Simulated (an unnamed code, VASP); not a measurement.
One calculation of TaBiO, two programs

```
Ta Bi O
1.0
     3.75000    0.00000    0.00000
     0.00000    3.75000    0.00000
     0.00000    0.00000    7.72000
Ta Bi O
2 2 2
Direct
  0.00000 0.50000 0.84000
  0.50000 0.00000 0.16000
  0.50000 0.00000 0.64000
  0.00000 0.50000 0.36000
  0.50000 0.50000 0.00000
  0.00000 0.00000 0.00000
```

Alike in both runs: task relaxation of cell and atoms; functional PBE; k mesh 3 × 3 × 2; occupations gaussian, width 0.15 eV; no spin polarisation.

|  | VASP | unnamed code |
| --- | --- | --- |
| version | VASP 6.6.1 | unnamed code |
| potentials or method | VASP PAW PBE potentials, release 64 (Ta_sv_GW, Bi_d, O) | scalar-relativistic, plane waves, PAW |
| plane-wave cutoff (eV) | 700 | 420 |
| valence electrons in the cell | 68 | 68 |

|  | VASP | unnamed code | unnamed code less VASP |
| --- | --- | --- | --- |
| gap on the k mesh at the Fermi level, each at its own relaxed structure (eV) | none | none | - |
| relaxed volume (Å³/atom) | 19.77 | 20.12 | +0.353 |
| relaxed length of the cell vector where the two differ most in proportion (Å) | 9.931 | 10.072 | +0.1417 |

A gap of «none» marks a metal or a gap that the smearing closes.

The k mesh is coarse, so the values compare programs but aren't converged. Neither program's run includes spin-orbit coupling.

Run times:

- unnamed code: 30 s of wall time on 1 thread of an Arm Neoverse V2, started by `dft run input.yaml --threads 1 --pin off --max-ram 2560MiB --backend cpu --events-out ev --progress --plain --runs-dir out`.

Each time is that of a single run on a host shared with other jobs, which can slow it. The unnamed code's time covers its whole relaxation, of 12 steps. The unnamed code was a development build.
